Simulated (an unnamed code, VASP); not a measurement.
One calculation of N, two programs

The input INCAR:

```
SYSTEM = N
  PREC = Accurate
  ENCUT = 520
  EDIFF = 1E-6
  ISMEAR = 0
  SIGMA = 0.05
  LREAL = .FALSE.
  LASPH = .TRUE.
  NELM = 150
  ALGO = Normal
  ISIF = 2
  LWAVE = .FALSE.
  LCHARG = .FALSE.
  ISPIN = 2
  MAGMOM = 3.18 3.18
  LORBIT = 11
  GGA = CA
  NBANDS = 16
```

KPOINTS

```
Automatic mesh
0
G
  12 12 6
  0 0 0
```

The input POSCAR:

```
N
1.0
    3.6290016496      0.0000000000      0.0000000000
   -1.8145008248      3.1428076190      0.0000000000
    0.0000000000      0.0000000000      5.9783500000
N
2
Direct
    0.3333333333      0.6666666667      0.2500000000
    0.6666666667      0.3333333333      0.7500000000
```

Input for the unnamed code:

```yaml
crystal:
  lattice:
    - [3.6290016496, 0.0, 0.0]
    - [-1.8145008248, 3.142807619, 0.0]
    - [0.0, 0.0, 5.97835]
  atoms:
    - { symbol: "N", position: [0.3333333333, 0.6666666667, 0.25], spin: 3.18 }
    - { symbol: "N", position: [0.6666666667, 0.3333333333, 0.75], spin: 3.18 }
basis:
  ecutwfc: 420
kpoints:
  mp_grid: { grid: [12, 12, 6] }
hamiltonian:
  xc: lda
scf:
  occupations: { method: gaussian, width: 0.05 }
output:
  forces: true
  stress: true
  eigenvalues: true
  populations: true
magnetization:
  spin_polarized: true
```

Change from the starting cell: strain +0.000 along x and y, +0.015 along z, atoms carried along.

Alike in both runs: task single point; functional LDA; k mesh 12 × 12 × 6; occupations gaussian, width 0.05 eV; collinear spin.

|  | VASP | unnamed code |
| --- | --- | --- |
| version | VASP 6.6.1 | unnamed code |
| potentials or method | VASP PAW LDA potentials, release 64 (N) | scalar-relativistic, plane waves, PAW |
| plane-wave cutoff (eV) | 520 | 420 |
| valence electrons in the cell | 10 | 10 |

VASP gave:

| Item | Value |
| --- | --- |
| gap on the k mesh at the Fermi level (eV) | 2.14 |
| least direct gap on the mesh (eV) | 2.14 |
| pressure (GPa) | -0.4 |
| net moment per atom (μB) | 3.00 |
| size of the moment on the site where the two differ most (μB) | 1.93 |

Problem. Which values does the unnamed code return?

Solution. gap on the k mesh at the Fermi level (eV): 2.27; least direct gap on the mesh (eV): 2.27; pressure (GPa): -0.3; net moment per atom (μB): 3.00; size of the moment on the site where the two differ most (μB): 2.89.

LDA's correlation is that of Perdew and Zunger in VASP and of Perdew and Wang (1992) in the unnamed code. Site moments also hang on the region over which each program counts them.

How long it took:

|  | unnamed code | VASP |
| --- | --- | --- |
| wall time | 6.3 s | not given |
| run on | 1 thread | 1 core |
| processor | Arm Neoverse V1 | AMD EPYC 7R43 (Zen 3) |
| launch command | `dft run input.yaml --threads 1 --pin off --max-ram 2560MiB --backend cpu --events-out ev --progress --plain --runs-dir out` | `mpirun -np 1 vasp_std > vasp.out` |

Each run was timed once on a host shared with other jobs, which can slow it. A time includes anything else that the run computed. The unnamed code was a development build.
